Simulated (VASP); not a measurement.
ZrS2: single point with PBE+D3(BJ)

System: ZrS2, a slab with vacuum.

```
S Zr
1.0
     3.64845    0.00000    0.00000
    -1.82422    3.15965    0.00000
     0.00000    0.00000   23.98000
S Zr
2 1
Cartesian
  0.0000 0.0000 13.4773
  0.0000 2.1064 16.3900
  1.8242 1.0532 14.9316
```

```
Program             : VASP 6.6.1
Task                : single point
Functional          : PBE
Dispersion          : D3(BJ)
Potentials or basis : VASP PAW PBE potentials, release 64 (S, Zr_sv)
Cutoff              : 400 eV
k mesh              : 12 × 12 × 1
Occupations         : gaussian, width 0.04 eV
Spin                : no spin polarisation
```

The largest force is 0.053 eV/Å. The band gap on the k mesh is 1.11 eV (least direct gap 1.69 eV). The dispersion energy per atom is -0.246 eV. The ionisation potential of the upper face is 6.40 eV.

Forces on the atoms (eV/Å):
```
S    0.000  0.000 -0.053
S    0.000  0.000  0.020
Zr   0.000  0.000  0.033
```

Levels at points of the mesh, in eV from the valence-band top:
```
           k point  band 10  band 11  band 12  band 13  band 14  band 15
(0.00, 0.00, 0.00)    -0.88     0.00     0.00     1.69     1.69     2.58
(0.50, 0.00, 0.00)    -2.29    -1.19    -0.93     1.11     3.45     3.77
```

Run time: 120 s on 1 thread of Intel(R) Xeon(R) Processor (Emerald Rapids) (shared host), peak memory 0.32 GiB.
